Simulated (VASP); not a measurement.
Set up this calculation in VASP 6.6.1, as the native input.

- Task: single point
- Functional: PBE
- Potentials or basis: VASP PAW PBE potentials, release 64 (Zn, O_h)
- Cutoff: 1340 eV
- k mesh: 12 × 12 × 6
- Occupations: fermi-dirac, width 0.02 eV
- Spin: no spin polarisation
- Dipole correction: no
- Further INCAR settings: ALGO = Normal; EDIFF = 1e-06; NBANDS = 26

The structure of ZnO lies in POSCAR:

```
ZnO
1.0
    3.1868107566      0.0000000000      0.0000000000
   -1.5934053783      2.7598590723      0.0000000000
    0.0000000000      0.0000000000      5.2896435280
Zn O
2 2
Direct
    0.3333333333      0.6666666667      0.0015669153
    0.6666666667      0.3333333333      0.5015669153
    0.3333333333      0.6666666667      0.3734330847
    0.6666666667      0.3333333333      0.8734330847
```

This cell differs from its parent crystal: epitaxial xy strain -1.5%.

These files were run (other wordings do the same):

INCAR

```
PREC = Accurate
ENCUT = 1340
EDIFF = 1E-6
ISMEAR = -1
SIGMA = 0.02
LREAL = F
LASPH = T
NELM = 120
ALGO = Normal
ISIF = 2
LWAVE = F
LCHARG = F
GGA = PE
NBANDS = 26
GGA_COMPAT = F
```

KPOINTS

```
regular mesh
0
Gamma
  12 12 6
```

Potentials or basis: VASP PAW PBE potentials, release 64 (Zn, O_h).

The run is started by

```sh
$ cat potpaw_PBE.64/Zn/POTCAR potpaw_PBE.64/O_h/POTCAR > POTCAR
$ mpirun -np 1 vasp_std > vasp.out
```

It gave:

```json
{
  "Pressure": "9.4 GPa",
  "Largest force": "0.021 eV/Å",
  "Band gap on the k mesh": "0.77 eV"
}
```

Caveat: the cell differs from its parent crystal (epitaxial xy strain -1.5%); the cell stands under pressure; semilocal functionals underestimate gaps, and a narrow one can read as zero.

Wall time 3.1 min on 1 thread of Intel(R) Xeon(R) 6975P-C (Granite Rapids), on a shared host, peak memory 0.52 GiB.
